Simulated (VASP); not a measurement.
# Sr (Fd-3m) in VASP: further runs, part 2 of 2

VASP 6.6.1. The steps go on from the part before.

**4. Relaxation of cell and atoms, PBEsol**

This run uses another cell than the first one, of 70.79 Å³/atom.

The input, INCAR:

```
SYSTEM = Sr
PREC     = Accurate       ! precision mode
ENCUT    = 600            ! plane-wave cutoff, eV
EDIFF    = 1E-6           ! SCF threshold, eV
ISMEAR   = 0              ! smearing method
SIGMA    = 0.1            ! smearing width, eV
LREAL    = .False.        ! projectors in reciprocal space
LASPH    = .True.         ! aspherical terms in the spheres
NELM     = 100            ! most SCF steps
ALGO     = Fast           ! electronic algorithm
ISIF     = 3              ! what is computed and relaxed
LWAVE    = .False.        ! write WAVECAR
LCHARG   = .False.        ! write CHGCAR
GGA      = PS             ! functional
IBRION   = 2              ! ionic algorithm
NSW      = 80             ! ionic steps
EDIFFG   = -0.01          ! ionic threshold
```

The input, KPOINTS:

```
regular mesh
0
Gamma
  10 10 10
  0 0 0
```

The input, POSCAR:

```
Sr
1.0
    0.0000000000      4.1367333418      4.1367333418
    4.1367333418      0.0000000000      4.1367333418
    4.1367333418      4.1367333418      0.0000000000
Sr
2
Direct
    0.0000000000      0.0000000000      0.0000000000
    0.2500000000      0.2500000000      0.2500000000
```

Potentials or basis: VASP PAW PBE potentials, release 64 (Sr_sv).

Launch:

```console
> cat potpaw_PBE.64/Sr_sv/POTCAR > POTCAR
> mpirun -np 1 vasp_std > vasp.out
```

OUTCAR:

```text
SYSTEM = Sr
   PREC = Accurate
   ENCUT = 600
   EDIFF = 1E-6
   ISMEAR = 0
   LREAL = .False.
   LASPH = .True.
   NELM = 100
   ISIF = 3
   GGA = PS
   IBRION = 2
   NSW = 80
   EDIFFG = -0.01

 ion  position               nearest neighbor table
   1  0.000  0.000  0.000-   2 3.58   2 3.58   2 3.58   2 3.58
   2  0.250  0.250  0.250-   1 3.58   1 3.58   1 3.58   1 3.58

  LATTYP: Found a face centered cubic cell.
 ALAT       =     8.2734666836

  Lattice vectors:

 A1 = (   0.0000000000,   4.1367333418,   4.1367333418)
 A2 = (   4.1367333418,   0.0000000000,   4.1367333418)
 A3 = (   4.1367333418,   4.1367333418,   0.0000000000)

Analysis of symmetry for initial positions (statically):
=====================================================================
 Subroutine PRICEL returns:
 Original cell was already a primitive cell.

 Routine SETGRP: Setting up the symmetry group for a
 face centered cubic supercell.

 Subroutine GETGRP returns: Found 48 space group operations
 (whereof 24 operations were pure point group operations)
 out of a pool of 48 trial point group operations.

The static configuration has the point symmetry T_d .
 The point group associated with its full space group is O_h .

Analysis of symmetry for dynamics (positions and initial velocities):
=====================================================================
 Subroutine PRICEL returns:
 Original cell was already a primitive cell.

 Routine SETGRP: Setting up the symmetry group for a
 face centered cubic supercell.

 Subroutine GETGRP returns: Found 48 space group operations
 (whereof 24 operations were pure point group operations)
 out of a pool of 48 trial point group operations.

The dynamic configuration has the point symmetry T_d .
 The point group associated with its full space group is O_h .

 Subroutine INISYM returns: Found 48 space group operations
[... 152 lines left out ...]
  Direction    XX          YY          ZZ          XY          YZ          ZX
  --------------------------------------------------------------------------------------
  -------------------------------------------------------------------------------------
  Total        1.1310224      1.1310224      1.1310224     -0.0000000      0.0000000     -0.0000000
  in kB       12.7990937     12.7990937     12.7990937     -0.0000000      0.0000000     -0.0000000
  external PRESSURE =      12.7990937 kB  Pullay stress =       0.0000000 kB
[... 23 lines left out ...]
--------------------------------------- Ionic step        2  -------------------------------------------

 number of electron      20.0000000 magnetization

 E-fermi :   0.3028     XC(G=0):  -6.3617

 val. band max:        0.2973124631   @ k =   0.5000   0.4000   0.1000
 cond. band min:       0.3399435078   @ k =   0.5000   0.3000   0.0000
 fundamental gap:      0.0426310447
 Fermi energy:         0.3028200603

 k-point     1 :       0.0000    0.0000    0.0000
  band No.  band energies     occupation
      1     -36.9351      2.00000
      2     -36.8728      2.00000
      3     -19.0123      2.00000
      4     -19.0123      2.00000
      5     -19.0123      2.00000
      6     -18.7982      2.00000
      7     -18.7982      2.00000
      8     -18.7982      2.00000
      9      -2.7014      2.00000
     10       1.1239      0.00000
     11       1.1239      0.00000
     12       1.1540      0.00000
     13       1.1540      0.00000
     14       1.1540      0.00000
[... 426 lines left out ...]
--------------------------------------- Ionic step        3  -------------------------------------------

 number of electron      20.0000000 magnetization

------------------------ aborting loop EDIFF was not reached (unconverged)  ----------------------------

  FORCE on cell =-STRESS in cart. coord.  units (eV):
  Direction    XX          YY          ZZ          XY          YZ          ZX
  --------------------------------------------------------------------------------------
  -------------------------------------------------------------------------------------
  Total        0.2338891      0.2338891      0.2338891     -0.0000000      0.0000000      0.0000000
  in kB        1.9398770      1.9398770      1.9398770     -0.0000000      0.0000000      0.0000000
  external PRESSURE =       1.9398770 kB  Pullay stress =       0.0000000 kB
[... 23 lines left out ...]
--------------------------------------- Ionic step        4  -------------------------------------------

 number of electron      20.0000000 magnetization

 Free energy of the ion-electron system (eV)
  ---------------------------------------------------
  ext. energy  EPLUGINS =         0.00000000
  ---------------------------------------------------
  free energy    TOTEN  =        -1.61243134 eV

  energy without entropy =       -1.59206147  energy(sigma->0) =       -1.60224641

 E-fermi :  -0.2489     XC(G=0):  -5.5614

 val. band max:       -0.2530630431   @ k =  -0.4000   0.4000   0.2000
 cond. band min:      -0.2247441764   @ k =   0.3000   0.3000   0.0000
 fundamental gap:      0.0283188667
 Fermi energy:        -0.2488631871

 k-point     1 :       0.0000    0.0000    0.0000
  band No.  band energies     occupation
      1     -37.7848      2.00000
      2     -37.7672      2.00000
      3     -19.7862      2.00000
      4     -19.7862      2.00000
      5     -19.7862      2.00000
      6     -19.7000      2.00000
      7     -19.7000      2.00000
      8     -19.7000      2.00000
      9      -2.9998      2.00000
     10       0.4184      0.00000
     11       0.4184      0.00000
     12       0.4184      0.00000
     13       0.6094      0.00000
     14       0.6094      0.00000
[... 420 lines left out ...]
  FREE ENERGIE OF THE ION-ELECTRON SYSTEM (eV)
  ---------------------------------------------------
  free  energy   TOTEN  =        -1.6124313439 eV

  energy  without entropy=       -1.5920614708  energy(sigma->0) =       -1.60224641

 reached required accuracy - stopping structural energy minimisation
```

Wall time 28 min (1 thread of Oxide Virtual Turin-like, shared host); peak memory 0.37 GiB.

Results:

| Item | Value |
| --- | --- |
| Free energy | -1.6124 eV |
| Relaxed volume | 103.26 Å³/atom |
| Relaxed cell | a = 6.635 Å, b = 6.635 Å, c = 6.635 Å, α = 60.00°, β = 60.00°, γ = 60.00° |
| Space group after relaxing (to 0.1 Å) | Fd-3m (No. 227) |
| Energy gained by relaxing | 124.9 meV/atom |
| Ionic steps | 4 |
| Pressure after relaxing | 0.0 GPa |
| Band gap on the k mesh | zero (bands 10 and 11 overlap by 0.78 eV) |

The path:
```tsv
step	energy change (eV)	largest force (eV/Å)	pressure (GPa)	volume (Å³)
1	0.0000	0.0000	1.28	141.58
2	-0.0861	0.0000	1.04	153.49
3	-0.2394	0.0000	0.19	193.17
4	-0.2499	0.0000	0.01	206.51
```

Final structure:
```yaml
crystal:
  lattice:
    - [0.00000, 4.69143, 4.69143]
    - [4.69143, 0.00000, 4.69143]
    - [4.69143, 4.69143, 0.00000]
  atoms:
    - { symbol: Sr, position: [0.00000, 0.00000, 0.00000] }
    - { symbol: Sr, position: [0.25000, 0.25000, 0.25000] }
```

Levels at points of the mesh, in eV from the Fermi level:
```tsv
k point	band 8	band 9	band 10	band 11	band 12	band 13
(0.00, 0.00, 0.00)	-19.45	-2.75	0.67	0.67	0.67	0.86
(0.50, 0.00, 0.00)	-19.44	-1.81	-0.75	0.67	0.70	0.70
(0.50, 0.50, 0.00)	-19.44	-1.05	-1.05	0.14	0.14	0.84
```

Caveat: the volume moved by over 15 % at a fixed basis, so the end points are rough; the PAW data sets were made with another functional, which shifts forces and pressure a little.

**5. The runs side by side**

| task | cell | k mesh | cutoff (eV) | gap on the mesh (eV) | pressure (GPa) |
| --- | --- | --- | --- | --- | --- |
| relaxation of cell and atoms | relaxed from a = 6.642 Å, angles 60.0°, 2 atoms | 8 × 8 × 8 | 600 | none | 0.0 |
| single point | a = 6.642 Å, angles 60.0°, 2 atoms | 10 × 10 × 10 | 520 | none | 0.0 |
| relaxation of cell and atoms | relaxed from a = 5.850 Å, angles 60.0°, 2 atoms | 10 × 10 × 10 | 600 | none | 0.0 |

Alike in all rows: level PBEsol; potentials or basis VASP PAW PBE potentials, release 64 (Sr_sv); no spin polarisation; smearing gaussian 0.1 eV.

Caveats: the PAW data sets were made with another functional, which shifts forces and pressure a little; the relaxation stopped at its first step, so nothing moved (at least some runs); the volume moved by over 15 % at a fixed basis, so the end points are rough (at least some runs).

Total energies depend on the potentials used, so only differences within one code and one set of settings carry meaning.

The gap in the log of VASP goes by the Fermi energy; the results here count the filled bands.